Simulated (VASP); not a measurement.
Here is a VASP 6.6.1 calculation.

File INCAR:

```
SYSTEM = CrAgO2
PREC = Accurate
ENCUT = 520
EDIFF = 1E-6
ISMEAR = -1
SIGMA = 0.025
LREAL = .False.
LASPH = .True.
NELM = 150
ALGO = Normal
ISIF = 2
LWAVE = .False.
LCHARG = .False.
ISPIN = 2
MAGMOM = 2.4 0 0 0
LORBIT = 11
LMAXMIX = 4
NBANDS = 30
```

Contents of KPOINTS:

```
Automatic mesh
0
Gamma
  10 10 10
  0 0 0
```

POSCAR

```
CrAgO2
1.0
    1.5312726905      0.8840807001      5.8615000000
   -1.5312726905      0.8840807001      5.8615000000
    0.0000000000     -1.7681614001      5.8615000000
Cr Ag O
1 1 2
Direct
    0.5000000000      0.5000000000      0.5000000000
    0.0000000000      0.0000000000      0.0000000000
    0.1119000000      0.1119000000      0.1119000000
    0.8881000000      0.8881000000      0.8881000000
```

Potentials or basis: VASP PAW LDA potentials, release 64 (Cr_pv, Ag, O).

The run is started by

```sh
$ cat potpaw_LDA.64/Cr_pv/POTCAR potpaw_LDA.64/Ag/POTCAR potpaw_LDA.64/O/POTCAR > POTCAR
$ mpirun -np 1 vasp_std > vasp.out
```

(1) What does it give for the net moment?

(2) What does it give for the largest force?

(3) Predict the pressure.

(4) What does it give for the site moments?

Answers

(1) 3.00 μB per cell.

(2) 1.483 eV/Å.

(3) -5.6 GPa.

(4) Cr +2.82; Ag +0.04; O -0.01 μB.

Caveat: the stress differs along the axes, from -13 to 9 GPa; an empty level that is flat over the whole mesh can mark a ghost state of the potentials, or a narrow d or f band; a cell with one magnetic atom can't hold antiferromagnetic order, which such compounds often take; forces of over 1 eV/Å act on the atoms, so gaps and moduli don't describe the material at rest.

Run time: the LDA single point behind this (4 atoms in its input) needed 6.1 min on one MPI rank of Intel Xeon 6975P-C (Granite Rapids). The machine was shared, so the time is rough.
